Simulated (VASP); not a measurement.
## Ti: single point with PBE+U

Ti:

```xyz
2
Lattice="5.0165 0.0000 0.0000 -2.5083 4.3444 0.0000 0.0000 0.0000 7.9584" Properties=species:S:1:pos:R:3 pbc="T T T"
Ti    0.0000    2.8963    1.9896
Ti    2.5083    1.4481    5.9688
```

```json
{
  "Program": "VASP 6.6.1",
  "Task": "single point",
  "Functional": "PBE",
  "Potentials or basis": "VASP PAW PBE potentials, release 64 (Ti_sv)",
  "Cutoff": "500 eV",
  "k mesh": "6 × 6 × 4",
  "Occupations": "fermi-dirac, width 0.05 eV",
  "Spin": "no spin polarisation",
  "Hubbard terms": "Ti d U = 2.0 eV"
}
```

```
Pressure               : -4.9 GPa
Band gap on the k mesh : zero (bands 12 and 13 overlap by 0.08 eV)
```

Stress tensor (GPa, compression positive):
```
-4.77  0.00  0.00
 0.00 -4.77  0.00
 0.00  0.00 -5.14
```

Levels at points of the mesh, in eV from the Fermi level:
```tsv
k point	band 10	band 11	band 12	band 13	band 14	band 15
(0.00, 0.00, 0.00)	-0.82	0.08	0.08	0.11	0.12	0.12
(0.50, 0.00, 0.00)	-0.37	-0.15	-0.11	0.04	0.07	0.14
(0.00, 0.00, 0.50)	-1.89	0.05	0.05	0.07	0.07	0.07
(0.50, 0.00, 0.50)	-0.66	-0.06	-0.06	0.16	0.16	0.26
```

Eigenvalues of the final occupation matrices:
```tsv
site	spin	trace	eigenvalues
site 1 d	1	0.88	0.17 0.18 0.18 0.18 0.18
site 1 d	2	0.88	0.17 0.18 0.18 0.18 0.18
site 2 d	1	0.88	0.17 0.18 0.18 0.18 0.18
site 2 d	2	0.88	0.17 0.18 0.18 0.18 0.18
```

It took 3.2 min on 1 thread of Intel Xeon 8481C (shared host), peak memory 0.3 GiB.

Caveat: the cell stands under tension; U without spin polarisation on a metal has little footing; the U is typed as a test and isn't derived for this compound.
